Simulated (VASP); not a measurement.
# CoSi (P2_13) in VASP: notebook, part 2 of 3

VASP 6.6.1. The steps go on from the part before.

## (4) Single point, r2SCAN

This run uses another cell than the first one, of 10.53 Å³/atom.

POSCAR reads:

```
CoSi
1.0
    4.3830580014      0.0000000000      0.0000000000
    0.0000000000      4.3830580014      0.0000000000
    0.0000000000      0.0000000000      4.3830580014
Co Si
4 4
Direct
    0.1456862639      0.1456862639      0.1456862639
    0.3543137361      0.8543137361      0.6456862639
    0.6456862639      0.3543137361      0.8543137361
    0.8543137361      0.6456862639      0.3543137361
    0.8436358483      0.8436358483      0.8436358483
    0.6563641517      0.1563641517      0.3436358483
    0.3436358483      0.6563641517      0.1563641517
    0.1563641517      0.3436358483      0.6563641517
```

INCAR.step1 reads:

```
  ALGO = Normal
  EDIFF = 1E-4
  ENCUT = 520
  GGA = PE
  ISMEAR = 0
  LASPH = True
  LCHARG = False
  LREAL = False
  LWAVE = True
  NBANDS = 36
  NELM = 60
  PREC = Accurate
  SIGMA = 0.1
```

INCAR.step2 reads:

```
  ALGO = Normal
  EDIFF = 1E-6
  ENCUT = 520
  ISIF = 2
  ISMEAR = 0
  ISTART = 1
  LASPH = True
  LCHARG = True
  LELF = True
  LMIXTAU = True
  LREAL = False
  LVHAR = True
  LWAVE = False
  METAGGA = R2SCAN
  NBANDS = 36
  NELM = 60
  PREC = Accurate
  SIGMA = 0.1
```

KPOINTS reads:

```
k-points
0
Gamma
  8 8 8
```

Started as:

```bash
$ cat potpaw_PBE.64/Co/POTCAR potpaw_PBE.64/Si/POTCAR > POTCAR
$ cp INCAR.step1 INCAR
$ mpirun -np 1 vasp_std > vasp.out
$ cp INCAR.step2 INCAR
$ mpirun -np 1 vasp_std > vasp.out
```

Run time: 8.9 min. Hardware: 1 thread of Intel Xeon 8259CL, shared host; peak memory 0.28 GiB.

The run converged. Its results:

| Quantity | Value |
| --- | --- |
| Free energy | -91.9664 eV |
| Pressure | 0.1 GPa |
| Largest force | 0.004 eV/Å |
| Band gap on the k mesh | zero (bands 26 and 27 overlap by 0.21 eV) |

Forces on the atoms (eV/Å):
```
Co   0.002  0.002  0.002
Co  -0.002 -0.002  0.002
Co   0.002 -0.002 -0.002
Co  -0.002  0.002 -0.002
Si   0.000  0.000  0.000
Si   0.000  0.000  0.000
Si   0.000  0.000  0.000
Si   0.000  0.000  0.000
```

Levels at points of the mesh, in eV from the Fermi level:
| k point | band 22 | band 23 | band 24 | band 25 | band 26 | band 27 | band 28 | band 29 | band 30 | band 31 |
| --- | --- | --- | --- | --- | --- | --- | --- | --- | --- | --- |
| (0.00, 0.00, 0.00) | -1.05 | -0.90 | -0.90 | -0.03 | -0.03 | -0.03 | 2.84 | 2.84 | 2.84 | 3.12 |
| (0.50, 0.00, 0.00) | -1.18 | -0.74 | -0.74 | -0.54 | -0.54 | 1.07 | 1.07 | 1.69 | 1.69 | 4.58 |
| (0.50, 0.50, 0.00) | -1.64 | -1.13 | -1.13 | -0.07 | -0.07 | 0.66 | 0.66 | 2.26 | 2.26 | 2.73 |
| (0.50, 0.50, 0.50) | -1.37 | -1.37 | -1.37 | -0.23 | -0.23 | -0.23 | -0.23 | 6.07 | 6.07 | 6.07 |

Caveat: the PAW data sets were made with another functional, which shifts forces and pressure a little; the run has no spin polarisation. Spin polarisation is off, so any magnetic state and its effect on volume and gap are missing.

## (5) Single point, r2SCAN (10.84 Å³/atom)

This run uses another cell than the first one, of 10.84 Å³/atom.

POSCAR reads:

```
CoSi
1.0
    4.4264574377      0.0000000000      0.0000000000
    0.0000000000      4.4264574377      0.0000000000
    0.0000000000      0.0000000000      4.4264574377
Co Si
4 4
Direct
    0.1445185463      0.1445185463      0.1445185463
    0.3554814537      0.8554814537      0.6445185463
    0.6445185463      0.3554814537      0.8554814537
    0.8554814537      0.6445185463      0.3554814537
    0.8432288412      0.8432288412      0.8432288412
    0.6567711588      0.1567711588      0.3432288412
    0.3432288412      0.6567711588      0.1567711588
    0.1567711588      0.3432288412      0.6567711588
```

INCAR.step1 reads:

```
PREC     = Accurate       # precision mode
ENCUT    = 520            # plane-wave cutoff, eV
ISMEAR   = 0              # smearing method
SIGMA    = 0.1            # smearing width, eV
LREAL    = F              # projectors in reciprocal space
LASPH    = T              # aspherical terms in the spheres
NELM     = 80             # most SCF steps
NBANDS   = 36             # bands
GGA      = PE             # functional
ALGO     = Normal         # electronic algorithm
EDIFF    = 1E-4           # SCF threshold, eV
LWAVE    = T              # write WAVECAR
LCHARG   = F              # write CHGCAR
```

INCAR.step2 reads:

```
PREC     = Accurate       # precision mode
ENCUT    = 520            # plane-wave cutoff, eV
EDIFF    = 1E-7           # SCF threshold, eV
ISMEAR   = 0              # smearing method
SIGMA    = 0.1            # smearing width, eV
LREAL    = F              # projectors in reciprocal space
LASPH    = T              # aspherical terms in the spheres
NELM     = 80             # most SCF steps
ALGO     = Normal         # electronic algorithm
ISIF     = 2              # what is computed and relaxed
LWAVE    = F              # write WAVECAR
LCHARG   = T              # write CHGCAR
METAGGA  = R2SCAN         # meta-GGA
LMIXTAU  = T            
LELF     = T              # ELF
LVHAR    = T            
NBANDS   = 36             # bands
ISTART   = 1
```

KPOINTS reads:

```
regular mesh
0
Gamma
  8 8 8
```

Potentials or basis: VASP PAW PBE potentials, release 64 (Co, Si).

Started as:

```bash
$ cat potpaw_PBE.64/Co/POTCAR potpaw_PBE.64/Si/POTCAR > POTCAR
$ cp INCAR.step1 INCAR
$ mpirun -np 1 vasp_std > vasp.out
$ cp INCAR.step2 INCAR
$ mpirun -np 1 vasp_std > vasp.out
```

OUTCAR:

```text
PREC = Accurate
   ENCUT = 520
   EDIFF = 1E-7
   ISMEAR = 0
   LREAL = F
   LASPH = T
   NELM = 80
   ISIF = 2
   METAGGA = R2SCAN
   ISTART = 1

 ion  position               nearest neighbor table
   1  0.145  0.145  0.145-   5 2.31   6 2.33   7 2.33   8 2.33   7 2.43   8 2.43   6 2.43   2 2.72
                             2 2.72   4 2.72   3 2.72   4 2.72   3 2.72
   2  0.355  0.855  0.645-   6 2.31   5 2.33   7 2.33   8 2.33   7 2.43   8 2.43   5 2.43   1 2.72
                             1 2.72   3 2.72   4 2.72   4 2.72   3 2.72
   3  0.645  0.355  0.855-   7 2.31   6 2.33   5 2.33   8 2.33   8 2.43   6 2.43   5 2.43   4 2.72
                             4 2.72   1 2.72   2 2.72   2 2.72   1 2.72
   4  0.855  0.645  0.355-   8 2.31   6 2.33   7 2.33   5 2.33   6 2.43   5 2.43   7 2.43   3 2.72
                             3 2.72   1 2.72   1 2.72   2 2.72   2 2.72
   5  0.843  0.843  0.843-   1 2.31   2 2.33   3 2.33   4 2.33   3 2.43   4 2.43   2 2.43   6 2.74
                             7 2.74   8 2.74   6 2.74   8 2.74   7 2.74
   6  0.657  0.157  0.343-   2 2.31   1 2.33   3 2.33   4 2.33   3 2.43   4 2.43   1 2.43   8 2.74
                             5 2.74   5 2.74   7 2.74   7 2.74   8 2.74
   7  0.343  0.657  0.157-   3 2.31   2 2.33   1 2.33   4 2.33   4 2.43   2 2.43   1 2.43   8 2.74
                             5 2.74   8 2.74   6 2.74   6 2.74   5 2.74
   8  0.157  0.343  0.657-   4 2.31   2 2.33   3 2.33   1 2.33   2 2.43   1 2.43   3 2.43   7 2.74
[... 1143 lines left out ...]
 [... further k-points ...]

------------------------ aborting loop because EDIFF is reached ----------------------------------------

  FORCE on cell =-STRESS in cart. coord.  units (eV):
  Direction    XX          YY          ZZ          XY          YZ          ZX
  --------------------------------------------------------------------------------------
  -------------------------------------------------------------------------------------
  Total       -3.6063481     -3.6063481     -3.6063481      0.0000000      0.0000000      0.0000000
  in kB      -66.6207245    -66.6207245    -66.6207245      0.0000000      0.0000000      0.0000000
  external PRESSURE =     -66.6207245 kB  Pullay stress =       0.0000000 kB

 VOLUME and BASIS-vectors are now :
 -----------------------------------------------------------------------------
  energy-cutoff  :      520.00
  volume of cell :       86.73
      direct lattice vectors                 reciprocal lattice vectors
     4.426457438  0.000000000  0.000000000     0.225914292  0.000000000  0.000000000
     0.000000000  4.426457438  0.000000000     0.000000000  0.225914292  0.000000000
     0.000000000  0.000000000  4.426457438     0.000000000  0.000000000  0.225914292

 POSITION                                       TOTAL-FORCE (eV/Angst)
 -----------------------------------------------------------------------------------
      0.63971      0.63971      0.63971         0.004487      0.004487      0.004487
      1.57352      3.78675      2.85293        -0.004487     -0.004487      0.004487
      2.85293      1.57352      3.78675         0.004487     -0.004487     -0.004487
      3.78675      2.85293      1.57352        -0.004487      0.004487     -0.004487
      3.73252      3.73252      3.73252        -0.001882     -0.001882     -0.001882
      2.90717      0.69394      1.51929         0.001882      0.001882     -0.001882
      1.51929      2.90717      0.69394        -0.001882      0.001882      0.001882
      0.69394      1.51929      2.90717         0.001882     -0.001882      0.001882
 -----------------------------------------------------------------------------------
    total drift:                               -0.000000     -0.000000      0.000000

  FREE ENERGIE OF THE ION-ELECTRON SYSTEM (eV)
  ---------------------------------------------------
  free  energy   TOTEN  =       -91.9132567204 eV

  energy  without entropy=      -91.9071120607  energy(sigma->0) =      -91.91018439
```

OUTCAR.step1:

```text
PREC = Accurate
   ENCUT = 520
   ISMEAR = 0
   LREAL = F
[... 1191 lines left out ...]
      3.73252      3.73252      3.73252        -0.002119     -0.002119     -0.002119
      2.90717      0.69394      1.51929         0.002119      0.002119     -0.002119
      1.51929      2.90717      0.69394        -0.002119      0.002119      0.002119
      0.69394      1.51929      2.90717         0.002119     -0.002119      0.002119
 -----------------------------------------------------------------------------------
    total drift:                               -0.000000      0.000000      0.000000

  FREE ENERGIE OF THE ION-ELECTRON SYSTEM (eV)
  ---------------------------------------------------
  free  energy   TOTEN  =       -54.7507515835 eV

  energy  without entropy=      -54.7439081721  energy(sigma->0) =      -54.74732988
```

OSZICAR.step1:

```text
N       E                     dE             d eps       ncg     rms          rms(c)
DAV:   1     0.353497333630E+03    0.35350E+03   -0.22097E+04  3240   0.166E+03
DAV:   2    -0.312618251233E+02   -0.38476E+03   -0.36724E+03  3240   0.362E+02
DAV:   3    -0.594757358160E+02   -0.28214E+02   -0.26922E+02  3544   0.118E+02
DAV:   4    -0.606327426914E+02   -0.11570E+01   -0.11434E+01  4160   0.217E+01
DAV:   5    -0.606745417984E+02   -0.41799E-01   -0.41750E-01  4200   0.396E+00    0.276E+01
DAV:   6    -0.667188545211E+02   -0.60443E+01   -0.11032E+02  4272   0.133E+02    0.276E+01
DAV:   7    -0.546823718046E+02    0.12036E+02   -0.47644E+01  3732   0.969E+01    0.725E+00
DAV:   8    -0.548504464942E+02   -0.16807E+00   -0.40121E+00  3616   0.101E+01    0.292E+00
DAV:   9    -0.547554557252E+02    0.94991E-01   -0.24233E-01  4604   0.597E+00    0.948E-01
DAV:  10    -0.547517954983E+02    0.36602E-02   -0.17461E-02  3724   0.846E-01    0.311E-01
DAV:  11    -0.547508117698E+02    0.98373E-03   -0.22774E-03  5076   0.536E-01    0.104E-01
DAV:  12    -0.547507515835E+02    0.60186E-04   -0.16788E-04  2144   0.143E-01
   1 F= -.54750752E+02 E0= -.54747330E+02  d E =-.684341E-02
```

Wall time 7.7 min (1 thread of Intel Xeon Platinum 8259CL at 2.50GHz (Skylake/Cascade Lake), shared host); peak memory 0.28 GiB.

Results:

```
Free energy            : -91.9133 eV
Pressure               : -6.7 GPa
Largest force          : 0.008 eV/Å
Band gap on the k mesh : zero (bands 26 and 27 overlap by 0.20 eV)
```

Forces in eV/Å, atoms in the order of the input:
```
Co   0.004  0.004  0.004
Co  -0.004 -0.004  0.004
Co   0.004 -0.004 -0.004
Co  -0.004  0.004 -0.004
Si  -0.002 -0.002 -0.002
Si   0.002  0.002 -0.002
Si  -0.002  0.002  0.002
Si   0.002 -0.002  0.002
```

Caveat: the cell stands under tension; the PAW data sets were made with another functional, which shifts forces and pressure a little; the run has no spin polarisation. Spin polarisation is off, so any magnetic state and its effect on volume and gap are missing.

(Part 2 of 3 ends here.)
